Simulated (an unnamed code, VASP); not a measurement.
Two plane-wave programs on In2SiS

```
In Si S
1.0
     4.79416    0.00000    0.00000
    -2.39708    4.15186    0.00000
     0.00000    0.00000    5.75119
In Si S
2 1 1
Direct
  0.00000 0.00000 0.50000
  0.33333 0.66667 0.50000
  0.33333 0.66667 0.00000
  0.00000 0.00000 0.00000
```

Alike in both runs: functional PBE; k mesh 4 × 4 × 2; occupations gaussian, width 0.15 eV; no spin polarisation.

The unnamed code relaxed the structure, and its values are those at the end. VASP's run is a single point on that final structure, the one shown.

|  | VASP | unnamed code |
| --- | --- | --- |
| version | VASP 6.6.1 | unnamed code |
| potentials or method | VASP PAW PBE potentials, release 64 (In_d, Si, S) | scalar-relativistic, plane waves, PAW |
| plane-wave cutoff (eV) | 500 | 420 |
| valence electrons in the cell | 36 | 36 |

|  | VASP | unnamed code | unnamed code less VASP |
| --- | --- | --- | --- |
| gap on the k mesh at the Fermi level (eV) | none | none | - |
| pressure (GPa) | 0.0 | 0.1 | +0.03 |

A gap of «none» marks a metal or a gap that the smearing closes. With one functional, cell and mesh, what is left measures potentials, basis and numerics.

The k mesh is coarse, so the values compare programs but aren't converged.

Cost of the runs:

|  | unnamed code | VASP |
| --- | --- | --- |
| wall time | 9.2 s | not given |
| run on | 1 thread | 1 core |
| processor | Intel Xeon Platinum 8488C (Sapphire Rapids) | Intel Xeon 8259CL |
| launch command | `dft run input.yaml --threads 1 --pin off --max-ram 2560MiB --backend cpu --events-out ev --progress --plain --runs-dir out` | `mpirun -np 1 vasp_std > vasp.out` |

Each time is that of a single run on a host shared with other jobs, which can slow it. The unnamed code's time covers its whole relaxation, of 6 steps. The unnamed code was a development build. These times show the scale of the cost.
